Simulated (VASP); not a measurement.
## B2As3: single point with PBE

The system is B2As3.

```
B As
1.0
     2.96650   -1.68412    0.00484
     2.96650    1.68412    0.00484
    -1.91363    0.00000    7.93175
B As
2 3
Cartesian
  4.6070 0.0000 2.1455
  -1.2081 0.0000 6.1860
  0.7546 0.0000 6.8533
  2.6268 0.0000 1.4761
  4.0317 0.0000 4.1857
```

The cell was generated, and may not be a known phase.

```yaml
Program: VASP 6.6.1
Task: single point
Functional: PBE
Potentials_or_basis: VASP PAW PBE potentials, release 64 (B, As)
Cutoff: 500 eV
k_mesh: 6 × 6 × 2
Occupations: gaussian, width 0.1 eV
Spin: no spin polarisation
Dipole_correction: no
Further_INCAR_settings: ALGO = Normal; EDIFF = 1e-06; NBANDS = 18
```

```
Pressure               : 0.5 GPa
Largest force          : 0.020 eV/Å
Band gap on the k mesh : zero (an odd number of electrons rules out a gap without spin polarisation)
```

Forces on the atoms (eV/Å):
```
B   -0.011  0.000  0.013
B    0.003  0.000 -0.018
As   0.004  0.000 -0.019
As   0.012  0.000  0.016
As  -0.008  0.000  0.008
```

Levels at points of the mesh, in eV from the Fermi level:
| k point | band 6 | band 7 | band 8 | band 9 | band 10 | band 11 | band 12 | band 13 | band 14 | band 15 |
| --- | --- | --- | --- | --- | --- | --- | --- | --- | --- | --- |
| (0.00, 0.00, 0.00) | -2.06 | -1.98 | -1.57 | -1.40 | 1.09 | 2.08 | 2.08 | 2.68 | 2.92 | 3.47 |
| (0.50, 0.00, 0.00) | -5.92 | -4.31 | -3.61 | -3.29 | -2.00 | -0.41 | 0.27 | 1.25 | 1.56 | 2.56 |
| (0.50, 0.50, 0.00) | -5.40 | -4.25 | -4.06 | -3.67 | -3.32 | 1.13 | 1.34 | 2.01 | 2.26 | 2.80 |
| (0.00, 0.00, 0.50) | -1.87 | -1.66 | -1.57 | -1.39 | -0.91 | 1.52 | 2.17 | 2.45 | 3.11 | 3.21 |
| (0.50, 0.00, 0.50) | -5.00 | -4.54 | -4.15 | -3.81 | -3.29 | -0.25 | 1.48 | 1.84 | 2.34 | 3.58 |
| (0.50, 0.50, 0.50) | -5.74 | -3.91 | -3.81 | -3.55 | -2.37 | 0.22 | 0.89 | 1.46 | 1.56 | 2.39 |

It took 36 s on 1 thread of Intel(R) Xeon(R) Processor (Emerald Rapids), on a shared host, peak memory 0.21 GiB.

Caveat: the k points lie up to 0.40 Å⁻¹ apart, too coarse for converged energies and pressures of a metal; an odd number of electrons without spin polarisation forces a metal; a magnetic or distorted state may lie lower.
